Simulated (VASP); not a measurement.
# MoS2 in VASP: single point with PBEsol

Aim: the single point of MoS2 with PBEsol.

Program: VASP 6.6.1. These are calculated values, not measurements. Logs are shortened: lines on timing, memory, paths and dates and some standing lists are left out, and cuts for length are marked.

## (1) The cell of the first run

The cell holds a slab with vacuum, 3 atoms: a = 3.184 Å, b = 3.184 Å, c = 17.335 Å, α = 90.00°, β = 90.00°, γ = 120.00°.

## (2) Single point, PBEsol

The input, INCAR:

```
SYSTEM = MoS2
ALGO     = Normal         ! electronic algorithm
EDIFF    = 1E-6           ! SCF threshold, eV
ENCUT    = 500            ! plane-wave cutoff, eV
GGA      = PS             ! functional
GGA_COMPAT= .FALSE.      
ISIF     = 2              ! what is computed and relaxed
ISMEAR   = 1              ! smearing method
LASPH    = .TRUE.         ! aspherical terms in the spheres
LCHARG   = .TRUE.         ! write CHGCAR
LELF     = .TRUE.         ! ELF
LREAL    = .FALSE.        ! projectors in reciprocal space
LVHAR    = .TRUE.       
LWAVE    = .FALSE.        ! write WAVECAR
NBANDS   = 20             ! bands
NELM     = 120            ! most SCF steps
PREC     = Accurate       ! precision mode
SIGMA    = 0.05           ! smearing width, eV
```

The input, KPOINTS:

```
k-points
0
G
  10 10 2
  0 0 0
```

The input, POSCAR:

```
MoS2
1.0
    3.1841260000      0.0000000000      0.0000000000
   -1.5920630000      2.7575340049      0.0000000000
    0.0000000000      0.0000000000     17.3346000000
Mo S
1 2
Direct
    0.0000000000      0.0000000000      0.0000000000
    0.3333330000      0.6666670000      0.0894930000
    0.3333330000      0.6666670000      0.9105070000
```

Potentials or basis: VASP PAW PBE potentials, release 64 (Mo_sv, S).

Launch:

```console
> cat potpaw_PBE.64/Mo_sv/POTCAR potpaw_PBE.64/S/POTCAR > POTCAR
> mpirun -np 1 vasp_std > vasp.out
```

OUTCAR:

```text
SYSTEM = MoS2
   EDIFF = 1E-6
   ENCUT = 500
   GGA = PS
   ISIF = 2
   ISMEAR = 1
   LASPH = .TRUE.
   LREAL = .FALSE.
   NELM = 120
   PREC = Accurate

 ion  position               nearest neighbor table
   1  0.000  0.000  0.000-   2 2.41   3 2.41   2 2.41   3 2.41   2 2.41   3 2.41
   2  0.333  0.667  0.089-   1 2.41   1 2.41   1 2.41
   3  0.333  0.667  0.911-   1 2.41   1 2.41   1 2.41

  LATTYP: Found a hexagonal cell.
 ALAT       =     3.1841260000
 C/A-ratio  =     5.4440684822

  Lattice vectors:

 A1 = (   3.1841260000,   0.0000000000,   0.0000000000)
 A2 = (  -1.5920630000,   2.7575340049,   0.0000000000)
 A3 = (   0.0000000000,   0.0000000000,  17.3346000000)

Analysis of symmetry for initial positions (statically):
=====================================================================
 Subroutine PRICEL returns:
 Original cell was already a primitive cell.

 Routine SETGRP: Setting up the symmetry group for a
 hexagonal supercell.

 Subroutine GETGRP returns: Found 12 space group operations
 (whereof 12 operations were pure point group operations)
 out of a pool of 24 trial point group operations.

The static configuration has the point symmetry D_3h.

Analysis of symmetry for dynamics (positions and initial velocities):
=====================================================================
 Subroutine PRICEL returns:
 Original cell was already a primitive cell.

 Routine SETGRP: Setting up the symmetry group for a
 hexagonal supercell.

 Subroutine GETGRP returns: Found 12 space group operations
 (whereof 12 operations were pure point group operations)
 out of a pool of 24 trial point group operations.

The dynamic configuration has the point symmetry D_3h.

 Subroutine INISYM returns: Found 12 space group operations
 (whereof 12 operations are pure point group operations),
 and found     1 'primitive' translations

----------------------------------------------------------------------------------------

                                     Primitive cell

  volume of cell :     152.2036

  direct lattice vectors                    reciprocal lattice vectors
     3.184126000  0.000000000  0.000000000     0.314057924  0.181321427  0.000000000
    -1.592063000  2.757534005  0.000000000     0.000000000  0.362642853  0.000000000
     0.000000000  0.000000000 17.334600000     0.000000000  0.000000000  0.057688092

  length of vectors
     3.184126000  3.184126000 17.334600000     0.362642853  0.362642853  0.057688092

  position of ions in fractional coordinates (direct lattice)
     0.000000000  0.000000000  0.000000000
     0.333333000  0.666667000  0.089493000
     0.333333000  0.666667000  0.910507000

  ion indices of the primitive-cell ions
   primitive index   ion index
                 1           1
                 2           2
                 3           3

----------------------------------------------------------------------------------------

 KPOINTS: k-points

Automatic generation of k-mesh.
 Grid dimensions read from file:
 generate k-points for:   10   10    2

 Generating k-lattice:

  Cartesian coordinates                     Fractional coordinates (reciprocal lattice)
     0.031405792  0.018132143  0.000000000     0.100000000 -0.000000000  0.000000000
     0.000000000  0.036264285  0.000000000     0.000000000  0.100000000  0.000000000
     0.000000000  0.000000000  0.028844046     0.000000000  0.000000000  0.500000000

  Length of vectors
     0.036264285  0.036264285  0.028844046

  Shift w.r.t. Gamma in fractional coordinates (k-lattice)
     0.000000000  0.000000000  0.000000000

 Subroutine IBZKPT returns following result:
 ===========================================

 Found     28 irreducible k-points:

 Following reciprocal coordinates:
            Coordinates               Weight
  0.000000  0.000000  0.000000      1.000000
  0.100000  0.000000  0.000000      6.000000
  0.200000  0.000000  0.000000      6.000000
  0.300000  0.000000  0.000000      6.000000
  0.400000  0.000000  0.000000      6.000000
  0.500000  0.000000  0.000000      3.000000
[... 16 lines left out ...]
  0.300000  0.100000  0.500000     12.000000
  0.400000  0.100000  0.500000     12.000000
 [... further k-points ...]
   k-points           NKPTS =     28   k-points in BZ     NKDIM =     28   number of bands    NBANDS=     20
   number of dos      NEDOS =    301   number of ions     NIONS =      3
   total plane-waves  NPLWV =  72576
   dimension x,y,z NGX =    24 NGY =   24 NGZ =  126
   dimension x,y,z NGXF=    48 NGYF=   48 NGZF=  252
   ions per type =               1   2
   NGX,Y,Z   is equivalent  to a cutoff of  12.53, 12.53, 12.08 a.u.
   NGXF,Y,Z  is equivalent  to a cutoff of  25.06, 25.06, 24.17 a.u.
 SYSTEM =  MoS2
   PREC   = accura    normal or accurate (medium, high low for compatibility)
   ISTART =      0    job   : 0-new  1-cont  2-samecut
   ICHARG =      2    charge: 1-file 2-atom 10-const
   ISPIN  =      1    spin polarized calculation?
   LNONCOLLINEAR =      F non collinear calculations
   LSORBIT =      F    spin-orbit coupling
   LASPH  =      T    aspherical Exc in radial PAW
   ENCUT  =  500.0 eV  36.75 Ry    6.06 a.u.   5.81  5.81 31.60*2*pi/ulx,y,z
   NELM   =    120;   NELMIN=  2; NELMDL= -5     # of ELM steps
   EDIFF  = 0.1E-05   stopping-criterion for ELM
   LREAL  =      F    real-space projection
   EDIFFG = 0.1E-04   stopping-criterion for IOM
   NSW    =      0    number of steps for IOM
   IBRION =     -1    ionic relax: 0-MD 1-quasi-New 2-CG
   NFREE  =      0    steps in history (QN), initial steepest desc. (CG)
   ISIF   =      2    stress and relaxation
   ISYM   =      2    0-nonsym 1-usesym 2-fastsym
   POTIM  = 0.5000    time-step for ionic-motion
   TEBEG  =    0.0;   TEEND  =   0.0 temperature during run
   PSTRESS=    0.0 pullay stress
   NELECT =      26.0000    total number of electrons
   NUPDOWN=      -1.0000    fix difference up-down
   EMIN   =  10.00;   EMAX   =-10.00  energy-range for DOS
   EFERMI =   0.00;   METHOD = LEGACY
   ISMEAR =     1;   SIGMA  =   0.05  broadening in eV -4-tet -1-fermi 0-gaus
   EFERMI_NEDOS =   21; number of points for ismear=-14 and -15
   IALGO  =     38    algorithm
   IMIX   =      4    mixing-type and parameters
     AMIX     =   0.40;   BMIX     =  1.00
     AMIX_MAG =   1.60;   BMIX_MAG =  1.00
  volume/ion in A,a.u.               =      50.73       342.37
  Fermi-wavevector in a.u.,A,eV,Ry     =   0.908359  1.716550 11.226391  0.825116
  Thomas-Fermi vector in A             =   2.032276
   LORBIT       =      0    0 simple, 1 ext, 2 COOP (PROOUT), +10 PAW based schemes
   GGA     = PS    functional components
   LHFCALC =     F    Hartree Fock is set to
   AEXX    =    0.0000 exact exchange contribution
   IVDW    =     0    specifies the selected vdW correction
   LEPSILON=     F    determine dielectric tensor
   LRPA    =     F    only Hartree local field effects (RPA)
 non-spin polarized calculation
 Methfessel and Paxton  Order N= 1 SIGMA  =   0.05
  energy-cutoff  :      500.00
  volume of cell :      152.20
 maximum number of plane-waves:      3900
 NGX is ok and might be reduce to    24

 number of electron      25.9999998 magnetization

 Free energy of the ion-electron system (eV)
  ---------------------------------------------------
  ext. energy  EPLUGINS =         0.00000000
  ---------------------------------------------------
  free energy    TOTEN  =       -23.40683133 eV

  energy without entropy =      -23.40687133  energy(sigma->0) =      -23.40684467

 E-fermi :  -1.4068     XC(G=0):  -4.4105

 val. band max:       -1.4476785612   @ k =   0.0000   0.0000   0.5000
 cond. band min:       0.2947457716   @ k =   0.3000   0.3000   0.0000
 fundamental gap:      1.7424243328
 Fermi energy:        -1.4068343757

 k-point     1 :       0.0000    0.0000    0.0000
  band No.  band energies     occupation
      1     -62.2428      2.00000
      2     -36.4220      2.00000
      3     -36.2115      2.00000
      4     -36.2115      2.00000
      5     -15.5792      2.00000
      6     -14.2238      2.00000
[... 12 lines left out ...]
     19       4.3217      0.00000
     20       4.6585      0.00000

 k-point     2 :       0.1000    0.0000    0.0000
  band No.  band energies     occupation
      1     -62.2392      2.00000
      2     -36.4148      2.00000
      3     -36.2484      2.00000
      4     -36.2199      2.00000
      5     -15.4308      2.00000
      6     -14.1644      2.00000
[... 12 lines left out ...]
     19       4.5143      0.00000
     20       5.2209      0.00000

 k-point     3 :       0.2000    0.0000    0.0000
  band No.  band energies     occupation
      1     -62.2297      2.00000
      2     -36.3959      2.00000
      3     -36.3440      2.00000
      4     -36.2418      2.00000
      5     -15.0196      2.00000
      6     -14.0004      2.00000
[... 12 lines left out ...]
     19       5.0639      0.00000
     20       5.9630      0.00000

 k-point     4 :       0.3000    0.0000    0.0000
  band No.  band energies     occupation
      1     -62.2180      2.00000
      2     -36.4602      2.00000
      3     -36.3724      2.00000
      4     -36.2687      2.00000
      5     -14.4510      2.00000
      6     -13.7769      2.00000
[... 12 lines left out ...]
     19       5.8488      0.00000
     20       6.5936      0.00000

 k-point     5 :       0.4000    0.0000    0.0000
  band No.  band energies     occupation
      1     -62.2085      2.00000
      2     -36.5527      2.00000
      3     -36.3533      2.00000
      4     -36.2903      2.00000
      5     -13.9177      2.00000
      6     -13.5744      2.00000
[... 12 lines left out ...]
     19       6.2902      0.00000
     20       6.4094      0.00000
[... 353 lines left out ...]
      6     -14.0523      2.00000
[... 12 lines left out ...]
     19       4.7797      0.00000
     20       5.9882      0.00000

 k-point    22 :       0.2000    0.1000    0.5000
  band No.  band energies     occupation
      1     -62.2221      2.00000
      2     -36.4114      2.00000
      3     -36.3805      2.00000
      4     -36.2686      2.00000
      5     -14.6576      2.00000
      6     -13.8556      2.00000
[... 12 lines left out ...]
     19       5.4434      0.00000
     20       6.6564      0.00000

 k-point    23 :       0.3000    0.1000    0.5000
  band No.  band energies     occupation
      1     -62.2115      2.00000
      2     -36.5089      2.00000
      3     -36.3592      2.00000
      4     -36.2996      2.00000
      5     -14.0961      2.00000
      6     -13.6348      2.00000
[... 12 lines left out ...]
     19       6.3321      0.00000
     20       6.5307      0.00000

 k-point    24 :       0.4000    0.1000    0.5000
  band No.  band energies     occupation
      1     -62.2049      2.00000
      2     -36.5684      2.00000
      3     -36.3460      2.00000
      4     -36.3187      2.00000
      5     -13.6981      2.00000
      6     -13.4826      2.00000
[... 12 lines left out ...]
     19       6.9422      0.00000
     20       7.0645      0.00000

 [... further k-points ...]
[... 5 lines left out ...]
  --------------------------------------------------------------------------------------
  -------------------------------------------------------------------------------------
  Total       -1.4139631     -1.4139631     -0.4765140      0.0000000      0.0000000      0.0000000
  in kB      -14.8841389    -14.8841389     -5.0160438      0.0000000      0.0000000      0.0000000
  external PRESSURE =     -11.5947739 kB  Pullay stress =       0.0000000 kB

 VOLUME and BASIS-vectors are now :
 -----------------------------------------------------------------------------
  energy-cutoff  :      500.00
  volume of cell :      152.20
      direct lattice vectors                 reciprocal lattice vectors
     3.184126000  0.000000000  0.000000000     0.314057924  0.181321427  0.000000000
    -1.592063000  2.757534005  0.000000000     0.000000000  0.362642853  0.000000000
     0.000000000  0.000000000 17.334600000     0.000000000  0.000000000  0.057688092

 POSITION                                       TOTAL-FORCE (eV/Angst)
 -----------------------------------------------------------------------------------
      0.00000      0.00000      0.00000         0.000000      0.000000      0.000000
     -0.00000      1.83836      1.55133        -0.000000      0.000000     -0.146067
     -0.00000      1.83836     15.78327         0.000000     -0.000000      0.146067
 -----------------------------------------------------------------------------------
    total drift:                                0.001556     -0.000898      0.000000

  FREE ENERGIE OF THE ION-ELECTRON SYSTEM (eV)
  ---------------------------------------------------
  free  energy   TOTEN  =       -23.4068313320 eV

  energy  without entropy=      -23.4068713324  energy(sigma->0) =      -23.40684467
```

It took 96 s on 1 thread of Intel Xeon 8481C, shared host; peak memory 0.28 GiB.

What came out:

```
Free energy            : -23.4068 eV
Largest force          : 0.146 eV/Å
Band gap on the k mesh : 1.74 eV (least direct gap 1.93 eV)
```

Forces in eV/Å, atoms in the order of the input:
```
Mo   0.000  0.000  0.000
S    0.000  0.000 -0.146
S    0.000  0.000  0.146
```

Caveat: there is no dipole correction, which matters where the two faces differ; the PAW data sets were made with another functional, which shifts forces and pressure a little.
